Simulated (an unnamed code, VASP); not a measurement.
**One calculation of SnPb3S4, two programs**

```
Sn Pb S
1.0
     0.00000    0.00000    4.22276
     4.22224   -5.97146    0.00000
     4.22224    5.97146    0.00000
Sn Pb S
1 3 4
Direct
  0.50000 0.50000 0.50000
  0.00000 0.00000 0.50000
  0.00000 0.50000 0.00000
  0.50000 0.00000 0.00000
  0.00000 0.25534 0.25534
  0.00000 0.74466 0.74466
  0.50000 0.25272 0.74728
  0.50000 0.74728 0.25272
```

Alike in both runs: task single point; functional PBE; k mesh 6 × 4 × 4; occupations gaussian, width 0.2 eV; no spin polarisation.

|  | VASP | unnamed code |
| --- | --- | --- |
| version | VASP 6.6.1 | unnamed code |
| potentials or method | VASP PAW PBE potentials, release 64 (Sn_d, Pb_d, S) | scalar-relativistic, plane waves, PAW |
| plane-wave cutoff (eV) | 500 | 420 |
| valence electrons in the cell | 80 | 80 |

VASP gave:

```
gap on the k mesh at the Fermi level (eV) : none
pressure (GPa)                            : -0.1
```

Q: What did the unnamed code give for the same quantities?

A: gap on the k mesh at the Fermi level (eV): none; pressure (GPa): 0.0.

A gap of «none» marks a metal or a gap that the smearing closes.

Neither program's run includes spin-orbit coupling.

Time and hardware:

|  | VASP | unnamed code |
| --- | --- | --- |
| wall time | not given | 12 s |
| run on | 1 core | 1 thread |
| processor | virtual AMD Turin | Arm Neoverse V2 |
| launch command | `mpirun -np 1 vasp_std > vasp.out` | `dft run input.yaml --threads 1 --pin off --max-ram 2560MiB --backend cpu --events-out ev --progress --plain --runs-dir out` |

Each run was timed once on a shared host, so it is rough. A time includes anything else that the run computed. The unnamed code was a development build. These times show the scale of the cost.
